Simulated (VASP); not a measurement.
# Pt (Fm-3m) in VASP: single point with PBEsol

Aim: the single point of Pt with PBEsol.

Everything below comes from runs of VASP 6.6.1. Logs are shortened: lines on timing, memory, paths and dates and some standing lists are left out, and cuts for length are marked.

## (1) The cell of the first run

It takes space group Fm-3m (No. 225, cubic). Conventional cell: a = 3.922 Å, b = 3.922 Å, c = 3.922 Å, α = 90.00°, β = 90.00°, γ = 90.00°. Within 3.7 Å of Pt (site symmetry m-3m) lie 12 Pt at 2.77 Å.

## (2) Single point, PBEsol

The input, INCAR:

```
ALGO = Normal
EDIFF = 1E-6
ENCUT = 500
GGA = PS
GGA_COMPAT = F
ISIF = 2
ISMEAR = -1
LASPH = T
LCHARG = T
LELF = T
LREAL = F
LVHAR = T
LWAVE = F
NBANDS = 11
NELM = 120
PREC = Accurate
SIGMA = 0.15
```

The input, KPOINTS:

```
k-points
0
Gamma
  20 20 20
```

The input, POSCAR:

```
Pt
1.0
    0.0000000000      1.9609000050      1.9609000050
    1.9609000050      0.0000000000      1.9609000050
    1.9609000050      1.9609000050      0.0000000000
Pt
1
Direct
    0.0000000000      0.0000000000      0.0000000000
```

Potentials or basis: VASP PAW PBE potentials, release 64 (Pt).

On the command line:

```sh
$ cat potpaw_PBE.64/Pt/POTCAR > POTCAR
$ mpirun -np 1 vasp_std > vasp.out
```

OUTCAR:

```text
EDIFF = 1E-6
   ENCUT = 500
   GGA = PS
   ISIF = 2
   ISMEAR = -1
   LASPH = T
   LREAL = F
   NELM = 120
   PREC = Accurate

 ion  position               nearest neighbor table
   1  0.000  0.000  0.000-

  LATTYP: Found a face centered cubic cell.
 ALAT       =     3.9218000100

  Lattice vectors:

 A1 = (   0.0000000000,   1.9609000050,   1.9609000050)
 A2 = (   1.9609000050,   0.0000000000,   1.9609000050)
 A3 = (   1.9609000050,   1.9609000050,   0.0000000000)

Analysis of symmetry for initial positions (statically):
=====================================================================
 Subroutine PRICEL returns:
 Original cell was already a primitive cell.

 Routine SETGRP: Setting up the symmetry group for a
 face centered cubic supercell.

 Subroutine GETGRP returns: Found 48 space group operations
 (whereof 48 operations were pure point group operations)
 out of a pool of 48 trial point group operations.

The static configuration has the point symmetry O_h .

Analysis of symmetry for dynamics (positions and initial velocities):
=====================================================================
 Subroutine PRICEL returns:
 Original cell was already a primitive cell.

 Routine SETGRP: Setting up the symmetry group for a
 face centered cubic supercell.

 Subroutine GETGRP returns: Found 48 space group operations
 (whereof 48 operations were pure point group operations)
 out of a pool of 48 trial point group operations.

The dynamic configuration has the point symmetry O_h .

 Subroutine INISYM returns: Found 48 space group operations
 (whereof 48 operations are pure point group operations),
 and found     1 'primitive' translations

----------------------------------------------------------------------------------------

                                     Primitive cell

  volume of cell :      15.0798

  direct lattice vectors                    reciprocal lattice vectors
     0.000000000  1.960900005  1.960900005    -0.254984955  0.254984955  0.254984955
     1.960900005  0.000000000  1.960900005     0.254984955 -0.254984955  0.254984955
     1.960900005  1.960900005  0.000000000     0.254984955  0.254984955 -0.254984955

  length of vectors
     2.773131382  2.773131382  2.773131382     0.441646898  0.441646898  0.441646898

  position of ions in fractional coordinates (direct lattice)
     0.000000000  0.000000000  0.000000000

  ion indices of the primitive-cell ions
   primitive index   ion index
                 1           1

----------------------------------------------------------------------------------------

 KPOINTS: k-points

Automatic generation of k-mesh.
 Grid dimensions read from file:
 generate k-points for:   20   20   20

 Generating k-lattice:

  Cartesian coordinates                     Fractional coordinates (reciprocal lattice)
    -0.012749248  0.012749248  0.012749248     0.050000000  0.000000000  0.000000000
     0.012749248 -0.012749248  0.012749248     0.000000000  0.050000000  0.000000000
     0.012749248  0.012749248 -0.012749248     0.000000000  0.000000000  0.050000000

  Length of vectors
     0.022082345  0.022082345  0.022082345

  Shift w.r.t. Gamma in fractional coordinates (k-lattice)
     0.000000000  0.000000000  0.000000000

 Subroutine IBZKPT returns following result:
 ===========================================

 Found    256 irreducible k-points:

 Following reciprocal coordinates:
            Coordinates               Weight
  0.000000  0.000000  0.000000      1.000000
  0.050000  0.000000  0.000000      8.000000
  0.100000  0.000000  0.000000      8.000000
  0.150000  0.000000  0.000000      8.000000
  0.200000  0.000000  0.000000      8.000000
  0.250000  0.000000  0.000000      8.000000
[... 16 lines left out ...]
 -0.400000  0.050000  0.000000     24.000000
 -0.350000  0.050000  0.000000     24.000000
 [... further k-points ...]
   k-points           NKPTS =    256   k-points in BZ     NKDIM =    256   number of bands    NBANDS=     11
   number of dos      NEDOS =    301   number of ions     NIONS =      1
   total plane-waves  NPLWV =   8000
   dimension x,y,z NGX =    20 NGY =   20 NGZ =   20
   dimension x,y,z NGXF=    40 NGYF=   40 NGZF=   40
   ions per type =               1
   NGX,Y,Z   is equivalent  to a cutoff of  11.99, 11.99, 11.99 a.u.
   NGXF,Y,Z  is equivalent  to a cutoff of  23.98, 23.98, 23.98 a.u.
 SYSTEM =  unknown system
   PREC   = accura    normal or accurate (medium, high low for compatibility)
   ISTART =      0    job   : 0-new  1-cont  2-samecut
   ICHARG =      2    charge: 1-file 2-atom 10-const
   ISPIN  =      1    spin polarized calculation?
   LNONCOLLINEAR =      F non collinear calculations
   LSORBIT =      F    spin-orbit coupling
   LASPH  =      T    aspherical Exc in radial PAW
   ENCUT  =  500.0 eV  36.75 Ry    6.06 a.u.   5.06  5.06  5.06*2*pi/ulx,y,z
   NELM   =    120;   NELMIN=  2; NELMDL= -5     # of ELM steps
   EDIFF  = 0.1E-05   stopping-criterion for ELM
   LREAL  =      F    real-space projection
   EDIFFG = 0.1E-04   stopping-criterion for IOM
   NSW    =      0    number of steps for IOM
   IBRION =     -1    ionic relax: 0-MD 1-quasi-New 2-CG
   NFREE  =      0    steps in history (QN), initial steepest desc. (CG)
   ISIF   =      2    stress and relaxation
   ISYM   =      2    0-nonsym 1-usesym 2-fastsym
   POTIM  = 0.5000    time-step for ionic-motion
   TEBEG  =    0.0;   TEEND  =   0.0 temperature during run
   PSTRESS=    0.0 pullay stress
   NELECT =      10.0000    total number of electrons
   NUPDOWN=      -1.0000    fix difference up-down
   EMIN   =  10.00;   EMAX   =-10.00  energy-range for DOS
   EFERMI =   0.00;   METHOD = LEGACY
   ISMEAR =    -1;   SIGMA  =   0.15  broadening in eV -4-tet -1-fermi 0-gaus
   EFERMI_NEDOS =   21; number of points for ismear=-14 and -15
   IALGO  =     38    algorithm
   IMIX   =      4    mixing-type and parameters
     AMIX     =   0.40;   BMIX     =  1.00
     AMIX_MAG =   1.60;   BMIX_MAG =  1.00
  volume/ion in A,a.u.               =      15.08       101.76
  Fermi-wavevector in a.u.,A,eV,Ry     =   1.427609  2.697790 27.729605  2.038068
  Thomas-Fermi vector in A             =   2.547760
   LORBIT       =      0    0 simple, 1 ext, 2 COOP (PROOUT), +10 PAW based schemes
   GGA     = PS    functional components
   LHFCALC =     F    Hartree Fock is set to
   AEXX    =    0.0000 exact exchange contribution
   IVDW    =     0    specifies the selected vdW correction
   LEPSILON=     F    determine dielectric tensor
   LRPA    =     F    only Hartree local field effects (RPA)
 non-spin polarized calculation
  energy-cutoff  :      500.00
  volume of cell :       15.08
 maximum number of plane-waves:       392
   NGX = 11   NGY = 11   NGZ = 11

 number of electron      10.0000001 magnetization

 Free energy of the ion-electron system (eV)
  ---------------------------------------------------
  ext. energy  EPLUGINS =         0.00000000
  ---------------------------------------------------
  free energy    TOTEN  =        -7.02457042 eV

  energy without entropy =       -6.91505792  energy(sigma->0) =       -6.96981417

 E-fermi :  11.1245     XC(G=0): -13.6285

 val. band max:       11.1191969775   @ k =  -0.4500   0.2500   0.0500
 cond. band min:      11.1307089344   @ k =   0.4500   0.1000   0.0000
 fundamental gap:      0.0115119569
 Fermi energy:        11.1245138339

 k-point     1 :       0.0000    0.0000    0.0000
  band No.  band energies     occupation
      1       0.8011      2.00000
      2       7.2956      2.00000
      3       7.2956      2.00000
      4       7.2956      2.00000
      5       9.4723      1.99997
      6       9.4723      1.99997
      7      25.7234      0.00000
      8      30.6781      0.00000
      9      30.6781      0.00000
     10      30.6781      0.00000
     11      35.9759      0.00000

 k-point     2 :       0.0500    0.0000    0.0000
  band No.  band energies     occupation
      1       0.9021      2.00000
      2       7.2494      2.00000
      3       7.3363      2.00000
      4       7.3363      2.00000
      5       9.4489      1.99997
      6       9.4489      1.99997
      7      25.8823      0.00000
      8      30.1190      0.00000
      9      30.8337      0.00000
     10      30.8337      0.00000
     11      36.5965      0.00000

 k-point     3 :       0.1000    0.0000    0.0000
  band No.  band energies     occupation
      1       1.1980      2.00000
      2       7.1269      2.00000
      3       7.4463      2.00000
      4       7.4463      2.00000
      5       9.3946      1.99998
      6       9.3946      1.99998
      7      26.3242      0.00000
      8      28.9006      0.00000
      9      31.2887      0.00000
     10      31.2887      0.00000
     11      37.5743      0.00000

 k-point     4 :       0.1500    0.0000    0.0000
  band No.  band energies     occupation
      1       1.6644      2.00000
      2       6.9746      2.00000
      3       7.5842      2.00000
      4       7.5842      2.00000
      5       9.3594      1.99998
      6       9.3594      1.99998
      7      26.9252      0.00000
      8      27.4842      0.00000
      9      32.0066      0.00000
     10      32.0066      0.00000
     11      36.5356      0.00000

 k-point     5 :       0.2000    0.0000    0.0000
  band No.  band energies     occupation
      1       2.2491      2.00000
      2       6.8705      2.00000
      3       7.6789      2.00000
      4       7.6789      2.00000
      5       9.4231      1.99998
      6       9.4231      1.99998
      7      25.9691      0.00000
      8      27.4407      0.00000
      9      32.9088      0.00000
     10      32.9088      0.00000
     11      35.0822      0.00000
[... 211 lines left out ...]
 k-point    21 :       0.5000    0.0500    0.0000
  band No.  band energies     occupation
      1       3.8101      2.00000
      2       7.1680      2.00000
      3       7.3071      2.00000
      4       9.8452      1.99960
      5      11.1514      0.91072
      6      11.8245      0.01864
      7      16.9465      0.00000
      8      25.4324      0.00000
      9      29.8620      0.00000
     10      29.9071      0.00000
     11      39.2670      0.00000

 k-point    22 :      -0.4500    0.0500    0.0000
  band No.  band energies     occupation
      1       3.8110      2.00000
      2       7.1866      2.00000
      3       7.3067      2.00000
      4       9.7713      1.99976
      5      11.0244      1.32180
      6      11.7897      0.02344
      7      17.1686      0.00000
      8      25.4690      0.00000
      9      29.6972      0.00000
     10      30.2342      0.00000
     11      38.9968      0.00000

 k-point    23 :      -0.4000    0.0500    0.0000
  band No.  band energies     occupation
      1       3.8039      2.00000
      2       7.2594      2.00000
      3       7.3605      2.00000
      4       9.1103      2.00000
      5      10.7280      1.86719
      6      11.4065      0.26481
      7      18.4349      0.00000
      8      25.7240      0.00000
      9      29.9722      0.00000
     10      31.0158      0.00000
     11      37.9144      0.00000

 k-point    24 :      -0.3500    0.0500    0.0000
  band No.  band energies     occupation
      1       3.7434      2.00000
      2       7.3723      2.00000
      3       7.4611      2.00000
      4       8.1908      2.00000
      5      10.3185      1.99077
      6      10.9714      1.47026
      7      20.1687      0.00000
      8      26.1894      0.00000
      9      30.6131      0.00000
     10      32.2008      0.00000
     11      36.4393      0.00000

 [... further k-points ...]

------------------------ aborting loop because EDIFF is reached ----------------------------------------

  FORCE on cell =-STRESS in cart. coord.  units (eV):
  Direction    XX          YY          ZZ          XY          YZ          ZX
  --------------------------------------------------------------------------------------
  -------------------------------------------------------------------------------------
  Total       -0.0388931     -0.0388931     -0.0388931      0.0000000     -0.0000000     -0.0000000
  in kB       -4.1322470     -4.1322470     -4.1322470      0.0000000     -0.0000000     -0.0000000
  external PRESSURE =      -4.1322470 kB  Pullay stress =       0.0000000 kB

 VOLUME and BASIS-vectors are now :
 -----------------------------------------------------------------------------
  energy-cutoff  :      500.00
  volume of cell :       15.08
      direct lattice vectors                 reciprocal lattice vectors
     0.000000000  1.960900005  1.960900005    -0.254984955  0.254984955  0.254984955
     1.960900005  0.000000000  1.960900005     0.254984955 -0.254984955  0.254984955
     1.960900005  1.960900005  0.000000000     0.254984955  0.254984955 -0.254984955

 POSITION                                       TOTAL-FORCE (eV/Angst)
 -----------------------------------------------------------------------------------
      0.00000      0.00000      0.00000         0.000000      0.000000     -0.000000
 -----------------------------------------------------------------------------------
    total drift:                                0.000000      0.000000      0.000000

  FREE ENERGIE OF THE ION-ELECTRON SYSTEM (eV)
  ---------------------------------------------------
  free  energy   TOTEN  =        -7.0245704246 eV

  energy  without entropy=       -6.9150579232  energy(sigma->0) =       -6.96981417
```

Wall time 19 s (1 thread of Intel Xeon 8481C, shared host); peak memory 0.16 GiB.

What came out:

- Free energy: -7.0246 eV
- Pressure: -0.4 GPa
- Band gap on the k mesh: zero (bands 5 and 6 overlap by 2.24 eV)

Levels at points of the mesh, in eV from the Fermi level:
```csv
k point,band 3,band 4,band 5,band 6,band 7,band 8
"(0.00, 0.00, 0.00)",-3.83,-3.83,-1.65,-1.65,14.60,19.55
"(0.50, 0.00, 0.00)",-3.89,-0.58,0.02,0.02,5.78,14.15
"(0.50, 0.50, 0.00)",-0.01,0.47,0.47,1.68,8.80,11.31
```

Caveat: the PAW data sets were made with another functional, which shifts forces and pressure a little; spin-orbit coupling is left out, which moves the levels of the heavy elements.
